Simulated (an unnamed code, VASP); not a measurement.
## One calculation of GaP, two programs

```
Ga P
1.0
     0.02181    2.72033    2.69852
     2.72033    0.02181    2.69852
     2.74214    2.74214    0.00000
Ga P
1 1
Cartesian
  0.0000 0.0000 0.0060
  1.3711 1.3711 1.3432
```

Change from the starting cell: strained cell.

Alike in both runs: functional r2SCAN; k mesh 8 × 8 × 8; occupations gaussian, width 0.02 eV; no spin polarisation.

The unnamed code relaxed the structure, and its values are those at the end. VASP's run is a single point on that final structure, the one shown.

|  | VASP | unnamed code |
| --- | --- | --- |
| version | VASP 6.6.1 | unnamed code |
| potentials or method | VASP PAW PBE potentials, release 64 (Ga_d, P) | scalar-relativistic, plane waves, PAW |
| plane-wave cutoff (eV) | 550 | 500 |
| valence electrons in the cell | 18 | 18 |

The unnamed code gave:

```
gap on the k mesh at the Fermi level (eV) : 1.72
least direct gap on the mesh (eV)         : 2.42
pressure (GPa)                            : 1.3
```

Q: What did VASP give for the same quantities?

A: gap on the k mesh at the Fermi level (eV): 1.72; least direct gap on the mesh (eV): 2.40; pressure (GPa): 1.2.

VASP's potentials were made for PBE, not for r2SCAN. With one functional, cell and mesh, what is left measures potentials, basis and numerics. The unnamed code's warnings: stress scf threshold loose.

Run times:

- unnamed code: 12 s of wall time on 4 threads of an Intel Xeon Platinum 8375C (Ice Lake), started by `dft run input.yaml --threads 4 --pin off --max-ram 10240MiB --backend cpu --events-out ev --progress --plain --runs-dir out`.

Each time is that of a single run on a host shared with other jobs, which can slow it. The unnamed code's time covers its whole relaxation, of 4 steps. The unnamed code was a development build. These times show the scale of the cost.
